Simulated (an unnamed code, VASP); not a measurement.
# Two plane-wave programs on V2Br

INCAR

```
  PREC = Accurate
  ENCUT = 600
  EDIFF = 1E-6
  ISMEAR = 0
  SIGMA = 0.1
  LREAL = False
  LASPH = True
  NELM = 60
  ALGO = Normal
  ISIF = 3
  LWAVE = False
  LCHARG = False
  GGA = PE
  IBRION = 2
  NSW = 90
  EDIFFG = -0.04
```

KPOINTS

```
Automatic mesh
0
Gamma
  6 6 6
```

Contents of POSCAR:

```
V2Br
1.0
    4.3726619035      0.0000000000      0.0000000000
   -2.1863309517      3.7868362906      0.0000000000
    0.0000000000      0.0000000000      2.9347906963
V Br
2 1
Direct
    0.3333333333      0.6666666667      0.5000000000
    0.6666666667      0.3333333333      0.5000000000
    0.0000000000      0.0000000000      0.0000000000
```

Input for the unnamed code:

```yaml
crystal:
  lattice:
    - [4.3726619035, 0.0, 0.0]
    - [-2.1863309517, 3.7868362906, 0.0]
    - [0.0, 0.0, 2.9347906963]
  atoms:
    - { symbol: V, position: [0.3333333333, 0.6666666667, 0.5] }
    - { symbol: V, position: [0.6666666667, 0.3333333333, 0.5] }
    - { symbol: Br, position: [0.0, 0.0, 0.0] }
basis:
  ecutwfc: 420
kpoints:
  mp_grid: { grid: [6, 6, 6] }
hamiltonian:
  xc: pbe
scf:
  occupations: { method: gaussian, width: 0.1 }
  lower_state_search: "off"
output:
  forces: true
  stress: true
  eigenvalues: true
relax:
  adjacent_minimum: "off"
  f_tol: 0.04
  max_steps: 70
  cell: { stress_tol: 0.4 }
```

Alike in both runs: task relaxation of cell and atoms; functional PBE; k mesh 6 × 6 × 6; occupations gaussian, width 0.1 eV; no spin polarisation.

|  | VASP | unnamed code |
| --- | --- | --- |
| version | VASP 6.6.1 | unnamed code |
| potentials or method | VASP PAW PBE potentials, release 64 (V_sv, Br) | scalar-relativistic, plane waves, PAW |
| plane-wave cutoff (eV) | 600 | 420 |
| valence electrons in the cell | 33 | 33 |

|  | VASP | unnamed code | unnamed code less VASP |
| --- | --- | --- | --- |
| gap on the k mesh at the Fermi level, each at its own relaxed structure (eV) | none | none | - |
| relaxed volume (Å³/atom) | 16.14 | 16.15 | +0.014 |
| relaxed length of the cell vector where the two differ most in proportion (Å) | 4.372 | 4.374 | +0.0019 |

A gap of «none» marks a metal or a gap that the smearing closes.

Cost of the runs:

- unnamed code: 7.8 s of wall time on 1 thread of an Arm Neoverse V2, started by `dft run input.yaml --threads 1 --pin off --max-ram 2560MiB --backend cpu --events-out ev --progress --plain --runs-dir out`.

Each run was timed once on a host shared with other jobs, which can slow it. The unnamed code's time covers its whole relaxation, of 4 steps. The unnamed code was a development build. These times show the scale of the cost.
